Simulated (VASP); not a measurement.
# Cs7CrSn8I24 (a cell with a defect) in VASP: relaxation of the atoms with PBEsol

Aim: the relaxation of the atoms of Cs7CrSn8I24 (a cell with a defect) with PBEsol.

Everything below comes from runs of VASP 6.6.1. Logs are shortened: lines on timing, memory, paths and dates and some standing lists are left out, and cuts for length are marked.

## (1) The cell of the first run

The cell holds a defect, 40 atoms: a = 12.314 Å, b = 12.314 Å, c = 12.314 Å, α = 90.00°, β = 90.00°, γ = 90.00°.

## (2) Relaxation of the atoms, PBEsol

INCAR reads:

```
SYSTEM = Cs7CrSn8I24
ALGO = Normal
EDIFF = 1E-7
EDIFFG = -0.03
ENCUT = 450
GGA = PS
GGA_COMPAT = .FALSE.
IBRION = 2
ISIF = 2
ISMEAR = -1
ISYM = -1
KPAR = 1
LASPH = .TRUE.
LCHARG = .FALSE.
LREAL = Auto
LWAVE = .FALSE.
NELECT = 356.0
NELM = 120
NELMIN = 4
NSW = 100
PREC = Accurate
SIGMA = 0.05
```

KPOINTS reads:

```
explicit points
1
Reciprocal
  0.25000000   0.25000000   0.25000000 1
```

POSCAR reads:

```
Cs7CrSn8I24
1.0
   12.3144620000      0.0000000000      0.0000000000
    0.0000000000     12.3144620000      0.0000000000
    0.0000000000      0.0000000000     12.3144620000
Cs Cr Sn I
7 1 8 24
Direct
    0.9999220000      0.0003520000      0.0020300000
    0.9991300000      0.9994250000      0.4993270000
    0.0013590000      0.5005250000      0.0008530000
    0.9990720000      0.4997310000      0.4987690000
    0.5001020000      0.9993400000      0.0000030000
    0.4968430000      0.0001880000      0.5000040000
    0.4980850000      0.5007830000      0.9997780000
    0.4966890000      0.4995430000      0.4979270000
    0.2515180000      0.2508140000      0.2517320000
    0.2517040000      0.2477830000      0.7509430000
    0.2513120000      0.7501470000      0.2522540000
    0.2516590000      0.7518730000      0.7525800000
    0.7499680000      0.2483800000      0.2498270000
    0.7491600000      0.2507290000      0.7489590000
    0.7494730000      0.7485720000      0.2499610000
    0.7473910000      0.7486690000      0.7493870000
    0.2487330000      0.2503370000      0.0016840000
    0.2502840000      0.2502200000      0.5003780000
    0.2482550000      0.7507300000      0.0011810000
    0.2469610000      0.7474690000      0.4978590000
    0.7518060000      0.2506790000      0.0032670000
    0.7503360000      0.2518060000      0.4997920000
    0.7534460000      0.7496820000      0.0036610000
    0.7495790000      0.7505070000      0.4999960000
    0.0002720000      0.2485000000      0.2483340000
    0.9989110000      0.2502590000      0.7479710000
    0.9986650000      0.7495900000      0.2524330000
    0.0023450000      0.7490600000      0.7515510000
    0.4992680000      0.2503130000      0.2499020000
    0.5006460000      0.2498300000      0.7514600000
    0.5002040000      0.7499330000      0.2489680000
    0.4978340000      0.7513500000      0.7512350000
    0.2512490000      0.9988820000      0.2495500000
    0.2468710000      0.0003480000      0.7472930000
    0.2497850000      0.5001290000      0.2514270000
    0.2490190000      0.4998720000      0.7474720000
    0.7510280000      0.0001150000      0.2489270000
    0.7508810000      0.9996340000      0.7512770000
    0.7524140000      0.4989280000      0.2503570000
    0.7480770000      0.5006520000      0.7501550000
```

Potentials or basis: VASP PAW PBE potentials, release 64 (Cs_sv, Cr_pv, Sn_d, I).

Command:

```console
cat potpaw_PBE.64/Cs_sv/POTCAR potpaw_PBE.64/Cr_pv/POTCAR potpaw_PBE.64/Sn_d/POTCAR potpaw_PBE.64/I/POTCAR > POTCAR
mpirun -np 4 vasp_std > vasp.out
```

OUTCAR:

```text
SYSTEM = Cs7CrSn8I24
   EDIFF = 1E-7
   EDIFFG = -0.03
   ENCUT = 450
   GGA = PS
   IBRION = 2
   ISIF = 2
   ISMEAR = -1
   ISYM = -1
   LASPH = .TRUE.
   LREAL = Auto
   NELECT = 356.0
   NELM = 120
   NELMIN = 4
   NSW = 100
   PREC = Accurate

 ion  position               nearest neighbor table
   1  1.000  0.000  0.002-
   2  0.999  0.999  0.499-
   3  0.001  0.501  0.001-
   4  0.999  0.500  0.499-
   5  0.500  0.999  0.000-
   6  0.497  0.000  0.500-
   7  0.498  0.501  1.000-
   8  0.497  0.500  0.498-
   9  0.252  0.251  0.252-  29 3.05  18 3.06  35 3.07  17 3.08  25 3.09  33 3.10
  10  0.252  0.248  0.751-  34 3.05  30 3.07  18 3.09  17 3.09  36 3.10  26 3.11
  11  0.251  0.750  0.252-  20 3.03  33 3.06  31 3.07  35 3.08  19 3.09  27 3.11
  12  0.252  0.752  0.753-  32 3.03  34 3.06  19 3.06  28 3.07  36 3.10  20 3.14
  13  0.750  0.248  0.250-  21 3.04  37 3.06  22 3.08  25 3.08  39 3.09  29 3.09
  14  0.749  0.251  0.749-  30 3.06  22 3.07  26 3.08  40 3.08  38 3.09  21 3.13
  15  0.749  0.749  0.250-  23 3.03  27 3.07  31 3.07  39 3.07  24 3.08  37 3.10
  16  0.747  0.749  0.749-  40 3.05  24 3.07  32 3.07  38 3.09  23 3.13  28 3.14
  17  0.249  0.250  0.002-   9 3.08  10 3.09
  18  0.250  0.250  0.500-   9 3.06  10 3.09
  19  0.248  0.751  0.001-  12 3.06  11 3.09
  20  0.247  0.747  0.498-  11 3.03  12 3.14
  21  0.752  0.251  0.003-  13 3.04  14 3.13
  22  0.750  0.252  0.500-  14 3.07  13 3.08
[... 16 lines left out ...]
  39  0.752  0.499  0.250-  15 3.07  13 3.09
  40  0.748  0.501  0.750-  16 3.05  14 3.08

IMPORTANT INFORMATION: All symmetrisations will be switched off!
NOSYMM: (Re-)initialisation of all symmetry stuff for point group C_1.

----------------------------------------------------------------------------------------

                                     Primitive cell

  volume of cell :    1867.4386

  direct lattice vectors                    reciprocal lattice vectors
    12.314462000  0.000000000  0.000000000     0.081205334  0.000000000  0.000000000
     0.000000000 12.314462000  0.000000000     0.000000000  0.081205334  0.000000000
     0.000000000  0.000000000 12.314462000     0.000000000  0.000000000  0.081205334

  length of vectors
    12.314462000 12.314462000 12.314462000     0.081205334  0.081205334  0.081205334

  position of ions in fractional coordinates (direct lattice)
     0.999922000  0.000352000  0.002030000
     0.999130000  0.999425000  0.499327000
     0.001359000  0.500525000  0.000853000
     0.999072000  0.499731000  0.498769000
     0.500102000  0.999340000  0.000003000
     0.496843000  0.000188000  0.500004000
[... 32 lines left out ...]
     0.752414000  0.498928000  0.250357000
     0.748077000  0.500652000  0.750155000

  ion indices of the primitive-cell ions
   primitive index   ion index
                 1           1
                 2           2
                 3           3
                 4           4
                 5           5
                 6           6
[... 32 lines left out ...]
                39          39
                40          40

----------------------------------------------------------------------------------------

 KPOINTS: explicit points

Read explicit list of k-points.

 Found      1 k-points:

 Following reciprocal coordinates:
            Coordinates               Weight
  0.250000  0.250000  0.250000      1.000000
   k-points           NKPTS =      1   k-points in BZ     NKDIM =      1   number of bands    NBANDS=    216
   number of dos      NEDOS =    301   number of ions     NIONS =     40
   total plane-waves  NPLWV = 729000
   dimension x,y,z NGX =    90 NGY =   90 NGZ =   90
   dimension x,y,z NGXF=   180 NGYF=  180 NGZF=  180
   ions per type =               7   1   8  24
   NGX,Y,Z   is equivalent  to a cutoff of  12.15, 12.15, 12.15 a.u.
   NGXF,Y,Z  is equivalent  to a cutoff of  24.30, 24.30, 24.30 a.u.
 SYSTEM =  Cs7CrSn8I24
   PREC   = accura    normal or accurate (medium, high low for compatibility)
   ISTART =      0    job   : 0-new  1-cont  2-samecut
   ICHARG =      2    charge: 1-file 2-atom 10-const
   ISPIN  =      1    spin polarized calculation?
   LNONCOLLINEAR =      F non collinear calculations
   LSORBIT =      F    spin-orbit coupling
   LASPH  =      T    aspherical Exc in radial PAW
   ENCUT  =  450.0 eV  33.07 Ry    5.75 a.u.  21.30 21.30 21.30*2*pi/ulx,y,z
   NELM   =    120;   NELMIN=  4; NELMDL= -5     # of ELM steps
   EDIFF  = 0.1E-06   stopping-criterion for ELM
   LREAL  =      T    real-space projection
   EDIFFG = -.3E-01   stopping-criterion for IOM
   NSW    =    100    number of steps for IOM
   IBRION =      2    ionic relax: 0-MD 1-quasi-New 2-CG
   NFREE  =      1    steps in history (QN), initial steepest desc. (CG)
   ISIF   =      2    stress and relaxation
   ISYM   =     -1    0-nonsym 1-usesym 2-fastsym
   POTIM  = 0.5000    time-step for ionic-motion
   TEBEG  =    0.0;   TEEND  =   0.0 temperature during run
   PSTRESS=    0.0 pullay stress
   NELECT =     356.0000    total number of electrons
   NUPDOWN=      -1.0000    fix difference up-down
   EMIN   =  10.00;   EMAX   =-10.00  energy-range for DOS
   EFERMI =   0.00;   METHOD = LEGACY
   ISMEAR =    -1;   SIGMA  =   0.05  broadening in eV -4-tet -1-fermi 0-gaus
   EFERMI_NEDOS =   21; number of points for ismear=-14 and -15
   IALGO  =     38    algorithm
   IMIX   =      4    mixing-type and parameters
     AMIX     =   0.40;   BMIX     =  1.00
     AMIX_MAG =   1.60;   BMIX_MAG =  1.00
  volume/ion in A,a.u.               =      46.69       315.05
  Fermi-wavevector in a.u.,A,eV,Ry     =   0.942199  1.780498 12.078426  0.887739
  Thomas-Fermi vector in A             =   2.069785
   LORBIT       =      0    0 simple, 1 ext, 2 COOP (PROOUT), +10 PAW based schemes
   GGA     = PS    functional components
   LHFCALC =     F    Hartree Fock is set to
   AEXX    =    0.0000 exact exchange contribution
   IVDW    =     0    specifies the selected vdW correction
   LEPSILON=     F    determine dielectric tensor
   LRPA    =     F    only Hartree local field effects (RPA)
 conjugate gradient relaxation of ions
 non-spin polarized calculation
  energy-cutoff  :      450.00
  volume of cell :     1867.44
 maximum number of plane-waves:     40441
 NGX is ok and might be reduce to    90
   NGX = 43   NGY = 43   NGZ = 43

--------------------------------------- Ionic step        1  -------------------------------------------

 number of electron     355.9999991 magnetization

 Free energy of the ion-electron system (eV)
  ---------------------------------------------------
  ext. energy  EPLUGINS =         0.00000000
  ---------------------------------------------------
  free energy    TOTEN  =      -116.18039991 eV

  energy without entropy =     -115.77013104  energy(sigma->0) =     -115.97526547

------------------------ aborting loop because EDIFF is reached ----------------------------------------

  FORCE on cell =-STRESS in cart. coord.  units (eV):
  Direction    XX          YY          ZZ          XY          YZ          ZX
  --------------------------------------------------------------------------------------
  -------------------------------------------------------------------------------------
  Total        1.7734930      1.6499581      1.7763127     -0.5290718     -0.5559017     -0.5463389
  in kB        1.5215763      1.4155890      1.5239954     -0.4539195     -0.4769384     -0.4687339
  external PRESSURE =       1.4870536 kB  Pullay stress =       0.0000000 kB
[... 203 lines left out ...]
  FREE ENERGIE OF THE ION-ELECTRON SYSTEM (eV)
  ---------------------------------------------------
  free  energy   TOTEN  =      -116.2256379712 eV

  energy  without entropy=     -115.8177691176  energy(sigma->0) =     -116.02170354

[... ionic steps 4 to 8 ...]

--------------------------------------- Ionic step        9  -------------------------------------------

 number of electron     355.9999993 magnetization

------------------------ aborting loop because EDIFF is reached ----------------------------------------

  FORCE on cell =-STRESS in cart. coord.  units (eV):
  Direction    XX          YY          ZZ          XY          YZ          ZX
  --------------------------------------------------------------------------------------
  -------------------------------------------------------------------------------------
  Total        1.6784561      1.6676400      1.7036797     -0.5650766     -0.5502952     -0.5711536
  in kB        1.4400390      1.4307593      1.4616796     -0.4848100     -0.4721283     -0.4900238
  external PRESSURE =       1.4441593 kB  Pullay stress =       0.0000000 kB
[... 133 lines left out ...]
  energy  without entropy=     -115.8328804490  energy(sigma->0) =     -116.03594748

--------------------------------------- Ionic step       11  -------------------------------------------

 number of electron     355.9999981 magnetization

 Free energy of the ion-electron system (eV)
  ---------------------------------------------------
  ext. energy  EPLUGINS =         0.00000000
  ---------------------------------------------------
  free energy    TOTEN  =      -116.24055507 eV

  energy without entropy =     -115.83463182  energy(sigma->0) =     -116.03759344

 E-fermi :   3.5827     XC(G=0):  -7.7962

 val. band max:        3.5374152043   @ k =   0.2500   0.2500   0.2500
 cond. band min:       3.5879826894   @ k =   0.2500   0.2500   0.2500
 fundamental gap:      0.0505674851
 Fermi energy:         3.5827399083

 k-point     1 :       0.2500    0.2500    0.2500
  band No.  band energies     occupation
      1     -39.1518      2.00000
      2     -39.1518      2.00000
      3     -39.1501      2.00000
      4     -19.5127      2.00000
      5     -19.4791      2.00000
      6     -19.4779      2.00000
[... 182 lines left out ...]
    189       4.4193      0.00000
    190       4.4641      0.00000
 [bands above 190 left out]

------------------------ aborting loop because EDIFF is reached ----------------------------------------

  FORCE on cell =-STRESS in cart. coord.  units (eV):
  Direction    XX          YY          ZZ          XY          YZ          ZX
  --------------------------------------------------------------------------------------
  -------------------------------------------------------------------------------------
  Total        1.7159028      1.7033413      1.7166694     -0.5588702     -0.5584180     -0.5565282
  in kB        1.4721665      1.4613893      1.4728242     -0.4794852     -0.4790972     -0.4774758
  external PRESSURE =       1.4687933 kB  Pullay stress =       0.0000000 kB
[... 55 lines left out ...]
  FREE ENERGIE OF THE ION-ELECTRON SYSTEM (eV)
  ---------------------------------------------------
  free  energy   TOTEN  =      -116.2405550683 eV

  energy  without entropy=     -115.8346318211  energy(sigma->0) =     -116.03759344

 reached required accuracy - stopping structural energy minimisation
```

It took 34 min on 4 MPI ranks of Intel Xeon Platinum 8375C at 2.90GHz (Ice Lake), shared host; peak memory 0.6 GiB.

What came out:

```yaml
Free_energy: -116.2406 eV
Energy_gained_by_relaxing: 1.5 meV/atom
Ionic_steps: 11
Largest_force_after_relaxing: 0.020 eV/Å
```

Forces in eV/Å, atoms in the order of the input:
```
Cs  -0.002  0.000 -0.002
Cs   0.000  0.000  0.003
Cs  -0.003  0.000 -0.002
Cs  -0.001  0.001  0.002
Cs   0.002  0.002  0.000
Cs   0.002  0.000  0.002
Cs   0.002 -0.001 -0.001
Cr  -0.016 -0.004 -0.011
Sn   0.000  0.004 -0.002
Sn   0.002 -0.003  0.002
Sn   0.002 -0.001  0.015
Sn  -0.003 -0.005 -0.007
Sn   0.001  0.003 -0.008
Sn   0.001 -0.005  0.000
Sn   0.006  0.000 -0.015
Sn   0.003 -0.003 -0.004
I   -0.004 -0.006  0.006
I   -0.002  0.001 -0.002
I   -0.005  0.008 -0.016
I    0.002  0.004  0.001
I    0.008 -0.007  0.017
I    0.008 -0.003  0.005
I   -0.004  0.009  0.013
I    0.003  0.002 -0.002
I   -0.007 -0.001 -0.005
I    0.001 -0.004  0.004
I   -0.003  0.002 -0.005
I    0.003  0.007  0.006
I    0.000 -0.005 -0.002
I   -0.004 -0.002  0.002
I   -0.006  0.005 -0.001
I    0.006  0.004  0.005
I   -0.004 -0.001 -0.007
I   -0.004 -0.003  0.012
I    0.000  0.000  0.000
I   -0.003  0.001  0.006
I    0.006  0.005 -0.008
I    0.004  0.005  0.003
I    0.006  0.002 -0.005
I    0.004 -0.007  0.001
```

The path:
```csv
step,energy change (eV),largest force (eV/Å),pressure (GPa)
1,0.0000,0.2786,0.15
2,-0.0194,0.2174,0.14
3,-0.0452,0.0572,0.14
4,-0.0453,0.0585,0.14
5,-0.0474,0.0504,0.14
6,-0.0518,0.0337,0.14
7,-0.0529,0.0976,0.15
8,-0.0537,0.0655,0.15
9,-0.0563,0.0415,0.14
10,-0.0586,0.0409,0.15
11,-0.0602,0.0200,0.15
```

Final structure:
```yaml
crystal:
  lattice:
    - [12.31446, 0.00000, 0.00000]
    - [0.00000, 12.31446, 0.00000]
    - [0.00000, 0.00000, 12.31446]
  atoms:
    - { symbol: Cs, position: [0.99922, 0.00040, 0.00156] }
    - { symbol: Cs, position: [0.99877, 0.99947, 0.49998] }
    - { symbol: Cs, position: [0.00055, 0.50046, 0.00033] }
    - { symbol: Cs, position: [0.99893, 0.49986, 0.49938] }
    - { symbol: Cs, position: [0.50067, 0.99960, 0.99997] }
    - { symbol: Cs, position: [0.49735, 0.00033, 0.50027] }
    - { symbol: Cs, position: [0.49877, 0.50043, 0.99943] }
    - { symbol: Cr, position: [0.49493, 0.49891, 0.49685] }
    - { symbol: Sn, position: [0.25203, 0.25107, 0.25174] }
    - { symbol: Sn, position: [0.25096, 0.25126, 0.74923] }
    - { symbol: Sn, position: [0.25134, 0.74873, 0.25156] }
    - { symbol: Sn, position: [0.25045, 0.74897, 0.74935] }
    - { symbol: Sn, position: [0.74951, 0.25087, 0.25163] }
    - { symbol: Sn, position: [0.74852, 0.25133, 0.74897] }
    - { symbol: Sn, position: [0.74871, 0.74843, 0.25189] }
    - { symbol: Sn, position: [0.74794, 0.74885, 0.74932] }
    - { symbol: I, position: [0.24925, 0.24925, 0.00011] }
    - { symbol: I, position: [0.24777, 0.24698, 0.50030] }
    - { symbol: I, position: [0.24885, 0.75031, 0.00102] }
    - { symbol: I, position: [0.24713, 0.75201, 0.50067] }
    - { symbol: I, position: [0.75088, 0.24954, 0.99975] }
    - { symbol: I, position: [0.75273, 0.24651, 0.49993] }
    - { symbol: I, position: [0.75132, 0.75013, 0.00032] }
    - { symbol: I, position: [0.75262, 0.75356, 0.50041] }
    - { symbol: I, position: [0.00082, 0.24859, 0.24990] }
    - { symbol: I, position: [0.99982, 0.25015, 0.75029] }
    - { symbol: I, position: [0.00026, 0.75091, 0.25041] }
    - { symbol: I, position: [0.99935, 0.74956, 0.75055] }
    - { symbol: I, position: [0.50070, 0.24739, 0.24693] }
    - { symbol: I, position: [0.49984, 0.24534, 0.75426] }
    - { symbol: I, position: [0.50025, 0.75255, 0.24699] }
    - { symbol: I, position: [0.49907, 0.75462, 0.75487] }
    - { symbol: I, position: [0.25014, 0.99984, 0.25018] }
    - { symbol: I, position: [0.24819, 0.00010, 0.74965] }
    - { symbol: I, position: [0.24721, 0.49993, 0.24723] }
    - { symbol: I, position: [0.24767, 0.50003, 0.75355] }
    - { symbol: I, position: [0.75059, 0.99956, 0.24954] }
    - { symbol: I, position: [0.75098, 0.00006, 0.75110] }
    - { symbol: I, position: [0.75419, 0.49961, 0.24744] }
    - { symbol: I, position: [0.75201, 0.50018, 0.75358] }
```

Caveat: the cell carries a net charge on a neutralising background, which shifts energy and pressure; the cell is charged against a uniform background, so pressure and absolute levels hang on convention; the PAW data sets were made with another functional, which shifts forces and pressure a little; spin-orbit coupling is left out, which moves the levels of the heavy elements; the run has no spin polarisation; semilocal functionals often make such compounds metallic where correlation or magnetic order opens a gap, which also shifts bond lengths. Spin polarisation is off, so any magnetic state and its effect on volume and gap are missing.
